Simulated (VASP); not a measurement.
A run of VASP 6.6.1:

File INCAR:

```
ALGO = Normal ; EDIFF = 1E-6
ENCUT = 520 ; GGA = PE
ISIF = 2 ; ISMEAR = 1
ISPIN = 2 ; LASPH = True
LCHARG = False ; LDAU = True
LDAUJ = 0 0 0 ; LDAUL = 2 -1 -1
LDAUPRINT = 1 ; LDAUTYPE = 2
LDAUU = 1.72 0 0 ; LMAXMIX = 4
LORBIT = 11 ; LREAL = Auto
LWAVE = False ; MAGMOM = 1 1 1 1 0 0 0 0 0 0 0 0 0 0 0 0
NBANDS = 66 ; NELM = 150
PREC = Accurate ; SIGMA = 0.129
```

KPOINTS

```
k-points
0
Gamma
  3 3 5
```

The input POSCAR:

```
CuHS2
1.0
   -5.5409038200     -4.9639803700      0.0000000000
   -5.5409038200      4.9639803700      0.0000000000
    0.0000000000      0.0000000000     -3.3290337000
Cu S H
4 8 4
Direct
    0.8627400000      0.1372600000      0.0000000000
    0.3627400000      0.6372600000      0.0000000000
    0.8872600000      0.6127400000      0.5000000000
    0.3872600000      0.1127400000      0.5000000000
    0.5797500000      0.0782500000      0.0000000000
    0.0797500000      0.5782500000      0.0000000000
    0.8282500000      0.3297500000      0.5000000000
    0.3282500000      0.8297500000      0.5000000000
    0.6776250000      0.6767850000      0.0000000000
    0.1776250000      0.1767850000      0.0000000000
    0.9267850000      0.9276250000      0.5000000000
    0.4267850000      0.4276250000      0.5000000000
    0.6422530000      0.8298730000      0.0000000000
    0.1422530000      0.3298730000      0.0000000000
    0.5798730000      0.3922530000      0.5000000000
    0.0798730000      0.8922530000      0.5000000000
```

Potentials or basis: VASP PAW PBE potentials, release 64 (Cu, S, H).

Command:

```sh
$ cat potpaw_PBE.64/Cu/POTCAR potpaw_PBE.64/S/POTCAR potpaw_PBE.64/H/POTCAR > POTCAR
$ mpirun -np 1 vasp_std > vasp.out
```

Hardware: 1 thread of Intel(R) Xeon(R) Platinum 8375C CPU @ 2.90GHz (Ice Lake) (shared host).

Q: How long does it take, and how much memory?

A: It took 11 min on 1 thread of Intel(R) Xeon(R) Platinum 8375C CPU @ 2.90GHz (Ice Lake), with other jobs on the host, peak memory 0.45 GiB. Counts: scf iterations 21, k points 12.
